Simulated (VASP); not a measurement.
# Be3Te4 (P6_3/m) in VASP: relaxation of cell and atoms with PBE

Aim: the relaxation of cell and atoms of Be3Te4 with PBE.

All numbers are computed with VASP 6.6.1; they aren't measurements. Logs are shortened: lines on timing, memory, paths and dates and some standing lists are left out, and cuts for length are marked.

### Step 1. The cell of the first run

Symmetry: P6_3/m, No. 176, hexagonal system. The conventional cell has a = 9.730 Å, b = 9.730 Å, c = 3.720 Å, α = 90.00°, β = 90.00°, γ = 120.00°. Be (site symmetry m) has 4 Te at 2.21 to 2.23 Å within 2.9 Å. Within 2.9 Å of Te (site symmetry -6) lie 3 Be at 2.21 Å. Within 2.9 Å of Te (site symmetry m) lie 3 Be at 2.22 to 2.23 Å.

### Step 2. Relaxation of cell and atoms, PBE

Input file INCAR:

```
SYSTEM = Be3Te4
  PREC = Accurate
  ENCUT = 600
  EDIFF = 1E-6
  ISMEAR = 0
  SIGMA = 0.2
  LREAL = .False.
  LASPH = .True.
  NELM = 80
  ALGO = Normal
  ISIF = 3
  LWAVE = .False.
  LCHARG = .False.
  GGA = PE
  IBRION = 2
  NSW = 36
  EDIFFG = -0.08
```

Input file KPOINTS:

```
regular mesh
0
Gamma
  2 2 4
  0 0 0
```

Input file POSCAR:

```
Be3Te4
1.0
    9.7300000000      0.0000000000      0.0000000000
   -4.8650000000      8.4264271800      0.0000000000
    0.0000000000      0.0000000000      3.7200000000
Be Te
6 8
Direct
    0.4060000000      0.1740000000      0.7500000000
    0.7680000000      0.5940000000      0.7500000000
    0.8260000000      0.2320000000      0.7500000000
    0.2320000000      0.4060000000      0.2500000000
    0.1740000000      0.7680000000      0.2500000000
    0.5940000000      0.8260000000      0.2500000000
    0.6666666700      0.3333333300      0.7500000000
    0.9690000000      0.2990000000      0.2500000000
    0.7010000000      0.6700000000      0.2500000000
    0.3300000000      0.0310000000      0.2500000000
    0.3333333300      0.6666666700      0.2500000000
    0.2990000000      0.3300000000      0.7500000000
    0.6700000000      0.9690000000      0.7500000000
    0.0310000000      0.7010000000      0.7500000000
```

Potentials or basis: VASP PAW PBE potentials, release 64 (Be, Te).

The run is started by

```sh
$ cat potpaw_PBE.64/Be/POTCAR potpaw_PBE.64/Te/POTCAR > POTCAR
$ mpirun -np 1 vasp_std > vasp.out
```

OUTCAR:

```text
SYSTEM = Be3Te4
   PREC = Accurate
   ENCUT = 600
   EDIFF = 1E-6
   ISMEAR = 0
   LREAL = .False.
   LASPH = .True.
   NELM = 80
   ISIF = 3
   GGA = PE
   IBRION = 2
   NSW = 36
   EDIFFG = -0.08

 ion  position               nearest neighbor table
   1  0.406  0.174  0.750-   7 2.21  10 2.22  10 2.22  12 2.23
   2  0.768  0.594  0.750-   7 2.21   9 2.22   9 2.22  14 2.23
   3  0.826  0.232  0.750-   7 2.21   8 2.22   8 2.22  13 2.23
   4  0.232  0.406  0.250-  11 2.21  12 2.22  12 2.22   8 2.23
   5  0.174  0.768  0.250-  11 2.21  14 2.22  14 2.22  10 2.23
   6  0.594  0.826  0.250-  11 2.21  13 2.22  13 2.22   9 2.23
   7  0.667  0.333  0.750-   3 2.21   1 2.21   2 2.21  13 3.56  14 3.56  12 3.56   8 3.63   8 3.63
                            10 3.63  10 3.63   9 3.63   9 3.63
   8  0.969  0.299  0.250-   3 2.22   3 2.22   4 2.23  11 3.56  12 3.59  12 3.59  13 3.59  13 3.59
                             7 3.63   7 3.63
   9  0.701  0.670  0.250-   2 2.22   2 2.22   6 2.23  11 3.56  14 3.59  14 3.59  13 3.59  13 3.59
                             7 3.63   7 3.63
  10  0.330  0.031  0.250-   1 2.22   1 2.22   5 2.23  11 3.56  12 3.59  12 3.59  14 3.59  14 3.59
                             7 3.63   7 3.63
  11  0.333  0.667  0.250-   5 2.21   6 2.21   4 2.21  10 3.56   8 3.56   9 3.56  14 3.63  14 3.63
                            13 3.63  13 3.63  12 3.63  12 3.63
  12  0.299  0.330  0.750-   4 2.22   4 2.22   1 2.23   7 3.56   8 3.59   8 3.59  10 3.59  10 3.59
                            11 3.63  11 3.63
  13  0.670  0.969  0.750-   6 2.22   6 2.22   3 2.23   7 3.56   9 3.59   9 3.59   8 3.59   8 3.59
                            11 3.63  11 3.63
  14  0.031  0.701  0.750-   5 2.22   5 2.22   2 2.23   7 3.56   9 3.59   9 3.59  10 3.59  10 3.59
                            11 3.63  11 3.63

  LATTYP: Found a hexagonal cell.
 ALAT       =     9.7300000000
 C/A-ratio  =     0.3823227133

  Lattice vectors:

 A1 = (   9.7300000000,   0.0000000000,   0.0000000000)
 A2 = (  -4.8650000000,   8.4264271800,   0.0000000000)
 A3 = (   0.0000000000,   0.0000000000,   3.7200000000)

Analysis of symmetry for initial positions (statically):
=====================================================================
 Subroutine PRICEL returns:
 Original cell was already a primitive cell.

 Routine SETGRP: Setting up the symmetry group for a
 hexagonal supercell.

 Subroutine GETGRP returns: Found 12 space group operations
 (whereof  6 operations were pure point group operations)
 out of a pool of 24 trial point group operations.

The static configuration has the point symmetry S_6 .
 The point group associated with its full space group is C_6h.

Analysis of symmetry for dynamics (positions and initial velocities):
=====================================================================
 Subroutine PRICEL returns:
 Original cell was already a primitive cell.

 Routine SETGRP: Setting up the symmetry group for a
 hexagonal supercell.

 Subroutine GETGRP returns: Found 12 space group operations
 (whereof  6 operations were pure point group operations)
 out of a pool of 24 trial point group operations.
[... 113 lines left out ...]
   ISIF   =      3    stress and relaxation
   ISYM   =      2    0-nonsym 1-usesym 2-fastsym
   POTIM  = 0.5000    time-step for ionic-motion
   TEBEG  =    0.0;   TEEND  =   0.0 temperature during run
   PSTRESS=    0.0 pullay stress
   NELECT =      60.0000    total number of electrons
   NUPDOWN=      -1.0000    fix difference up-down
   EMIN   =  10.00;   EMAX   =-10.00  energy-range for DOS
   EFERMI =   0.00;   METHOD = LEGACY
   ISMEAR =     0;   SIGMA  =   0.20  broadening in eV -4-tet -1-fermi 0-gaus
   EFERMI_NEDOS =   21; number of points for ismear=-14 and -15
   IALGO  =     38    algorithm
   IMIX   =      4    mixing-type and parameters
     AMIX     =   0.40;   BMIX     =  1.00
     AMIX_MAG =   1.60;   BMIX_MAG =  1.00
  volume/ion in A,a.u.               =      21.79       147.02
  Fermi-wavevector in a.u.,A,eV,Ry     =   0.952121  1.799248 12.334150  0.906534
  Thomas-Fermi vector in A             =   2.080655
   LORBIT       =      0    0 simple, 1 ext, 2 COOP (PROOUT), +10 PAW based schemes
   GGA     = PE    functional components
   LHFCALC =     F    Hartree Fock is set to
   AEXX    =    0.0000 exact exchange contribution
   IVDW    =     0    specifies the selected vdW correction
   LEPSILON=     F    determine dielectric tensor
   LRPA    =     F    only Hartree local field effects (RPA)
 conjugate gradient relaxation of ions
 non-spin polarized calculation
 Gauss-broadening in eV      SIGMA  =   0.20
  energy-cutoff  :      600.00
  volume of cell :      305.00
 maximum number of plane-waves:     10269
 NGX is ok and might be reduce to    80

--------------------------------------- Ionic step        1  -------------------------------------------

 number of electron      59.9999998 magnetization

 Free energy of the ion-electron system (eV)
  ---------------------------------------------------
  ext. energy  EPLUGINS =         0.00000000
  ---------------------------------------------------
  free energy    TOTEN  =       -45.04089598 eV

  energy without entropy =      -44.90657163  energy(sigma->0) =      -44.97373381

 E-fermi :   5.9469     XC(G=0):  -9.2956

 val. band max:        5.9101755624   @ k =   0.0000   0.0000   0.2500
 cond. band min:       6.0976270045   @ k =   0.5000   0.0000   0.0000
 fundamental gap:      0.1874514421
 Fermi energy:         5.9468561189

 k-point     1 :       0.0000    0.0000    0.0000
  band No.  band energies     occupation
      1      -7.2984      2.00000
      2      -6.1484      2.00000
      3      -6.1153      2.00000
      4      -6.1153      2.00000
      5      -5.6003      2.00000
      6      -5.6003      2.00000
[... 372 lines left out ...]
  FREE ENERGIE OF THE ION-ELECTRON SYSTEM (eV)
  ---------------------------------------------------
  free  energy   TOTEN  =       -48.8269431937 eV

  energy  without entropy=      -48.6442363720  energy(sigma->0) =      -48.73558978

[... ionic steps 4 to 11 ...]

--------------------------------------- Ionic step       12  -------------------------------------------

 number of electron      60.0000000 magnetization

------------------------ aborting loop because EDIFF is reached ----------------------------------------
[... 91 lines left out ...]
--------------------------------------- Ionic step       14  -------------------------------------------

 number of electron      59.9999998 magnetization

 Free energy of the ion-electron system (eV)
  ---------------------------------------------------
  ext. energy  EPLUGINS =         0.00000000
  ---------------------------------------------------
  free energy    TOTEN  =       -48.93649356 eV

  energy without entropy =      -48.74145676  energy(sigma->0) =      -48.83897516

 E-fermi :   3.4026     XC(G=0):  -8.2820

 val. band max:        3.3623164893   @ k =   0.5000   0.0000   0.2500
 cond. band min:       3.4070032309   @ k =   0.5000   0.0000   0.0000
 fundamental gap:      0.0446867416
 Fermi energy:         3.4025637826

 k-point     1 :       0.0000    0.0000    0.0000
  band No.  band energies     occupation
      1      -8.4113      2.00000
      2      -7.5883      2.00000
      3      -7.5175      2.00000
      4      -7.5175      2.00000
      5      -7.3630      2.00000
      6      -7.3630      2.00000
[... 276 lines left out ...]
  FREE ENERGIE OF THE ION-ELECTRON SYSTEM (eV)
  ---------------------------------------------------
  free  energy   TOTEN  =       -48.9364935629 eV

  energy  without entropy=      -48.7414567638  energy(sigma->0) =      -48.83897516

 reached required accuracy - stopping structural energy minimisation
```

Run time: 28 min. Hardware: 1 thread of Intel Xeon Platinum 8259CL at 2.50GHz (Skylake/Cascade Lake), shared host; peak memory 0.52 GiB.

Results:

* Free energy: -48.9365 eV
* Relaxed volume: 27.82 Å³/atom
* Relaxed cell: a = 10.652 Å, b = 10.652 Å, c = 3.963 Å, α = 90.00°, β = 90.00°, γ = 120.00°
* Space group after relaxing (to 0.1 Å): P6_3/m (No. 176)
* Energy gained by relaxing: 278.3 meV/atom
* Ionic steps: 14
* Pressure after relaxing: 0.0 GPa
* Largest force after relaxing: 0.041 eV/Å
* Band gap on the k mesh: zero (bands 30 and 31 overlap by 1.16 eV)

Forces on the atoms (eV/Å):
```
Be   0.011  0.039  0.000
Be   0.029 -0.029  0.000
Be  -0.039 -0.010  0.000
Be  -0.029  0.029  0.000
Be   0.039  0.010  0.000
Be  -0.011 -0.039  0.000
Te   0.000  0.000  0.000
Te   0.021  0.009  0.000
Te  -0.018  0.014  0.000
Te  -0.003 -0.022  0.000
Te   0.000  0.000  0.000
Te   0.018 -0.014  0.000
Te   0.003  0.022  0.000
Te  -0.021 -0.009  0.000
```

The path:
```
step  energy change (eV)  largest force (eV/Å)  pressure (GPa)  volume (Å³)
   1              0.0000                0.3888           17.24       305.00
   2             -3.5308                0.1317           -2.66       420.58
   3             -3.7860                0.1497            0.11       389.63
   4             -3.7868                0.1479           -0.09       391.47
   5             -3.8070                0.1455           -0.04       391.23
   6             -3.8149                0.1615            0.03       390.94
   7             -3.8307                0.1319           -0.01       391.12
   8             -3.8414                0.1943           -0.09       391.43
   9             -3.8557                0.1629           -0.02       390.61
  10             -3.8802                0.1024            0.16       388.17
  11             -3.8819                0.1166            0.22       387.31
  12             -3.8887                0.0853           -0.23       391.23
  13             -3.8888                0.0869           -0.20       390.99
  14             -3.8956                0.0408           -0.04       389.47
```

Final structure:
```xyz
14
Lattice="10.6523 0.0000 0.0000 -5.3261 9.2251 0.0000 0.0000 0.0000 3.9633" Properties=species:S:1:pos:R:3 pbc="T T T"
Be    3.3405    1.6196    2.9725
Be    5.0585    5.5224    2.9725
Be    7.5794    2.0831    2.9725
Be    0.2676    3.7028    0.9908
Be   -2.2533    7.1420    0.9908
Be    1.9857    7.6055    0.9908
Te    5.3261    3.0751    2.9725
Te    8.6297    2.9065    0.9908
Te    3.8203    6.0203    0.9908
Te    3.5284    0.2983    0.9908
Te    0.0000    6.1501    0.9908
Te    1.5059    3.2049    2.9725
Te    1.7977    8.9268    2.9725
Te   -3.3036    6.3186    2.9725
```

Levels at points of the mesh, in eV from the Fermi level:
```tsv
k point	band 28	band 29	band 30	band 31	band 32	band 33	band 34	band 35
(0.00, 0.00, 0.00)	0.43	0.45	0.45	0.72	0.74	3.02	3.29	3.29
(0.50, 0.00, 0.00)	-0.29	0.00	0.59	0.72	0.73	3.18	3.25	3.27
(0.00, 0.00, 0.50)	-0.58	-0.57	-0.57	-0.57	-0.57	3.27	3.27	3.27
(0.50, 0.00, 0.50)	-0.82	-0.45	-0.45	-0.17	-0.17	3.12	3.12	3.72
```

Caveat: the k points lie up to 0.40 Å⁻¹ apart in the final cell, too coarse for converged energies and pressures of a metal; the volume moved by over 15 % at a fixed basis, so the end points are rough; spin-orbit coupling is left out, which moves the levels of the heavy elements; the relaxation stopped at a loose force limit of 0.08 eV/Å, so its end isn't a converged minimum.

The gap in the log of VASP goes by the Fermi energy; the results here count the filled bands.